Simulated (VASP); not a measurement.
A run of VASP 6.6.1:

File POSCAR:

```
Al2Cu
1.0
    3.9653874331      0.0000000000      0.0000000000
    0.0000000000      3.9653874331      0.0000000000
    0.0000000000      0.0000000000      2.8940952748
Al Cu
2 1
Direct
    0.5000000000      0.0000000000      0.5000000000
    0.0000000000      0.5000000000      0.5000000000
    0.0000000000      0.0000000000      0.0000000000
```

Contents of INCAR.step1:

```
SYSTEM = Al2Cu
ALGO = Normal
EDIFF = 1E-4
ENCUT = 520
GGA = PE
ISMEAR = 0
LASPH = .True.
LCHARG = .False.
LREAL = .False.
LWAVE = .True.
NBANDS = 16
NELM = 100
PREC = Accurate
SIGMA = 0.15
```

File INCAR.step2:

```
SYSTEM = Al2Cu
ALGO = Normal
EDIFF = 1E-6
ENCUT = 520
ISIF = 2
ISMEAR = 0
ISTART = 1
LASPH = .True.
LCHARG = .False.
LMIXTAU = .True.
LREAL = .False.
LWAVE = .False.
METAGGA = R2SCAN
NBANDS = 16
NELM = 100
PREC = Accurate
SIGMA = 0.15
```

The input KPOINTS:

```
k-points
0
Gamma
  12 12 16
  0 0 0
```

Potentials or basis: VASP PAW PBE potentials, release 64 (Al, Cu).

Command:

```bash
$ cat potpaw_PBE.64/Al/POTCAR potpaw_PBE.64/Cu/POTCAR > POTCAR
$ cp INCAR.step1 INCAR
$ mpirun -np 1 vasp_std > vasp.out
$ cp INCAR.step2 INCAR
$ mpirun -np 1 vasp_std > vasp.out
```

Hardware: 1 thread of Intel(R) Xeon(R) Platinum 8488C (Sapphire Rapids) (shared host).

Task: How long does it take, and how much memory?

Result: Wall time 7.7 min on 1 thread of Intel(R) Xeon(R) Platinum 8488C (Sapphire Rapids), on a shared host, peak memory 0.3 GiB. Counts: k points 252.
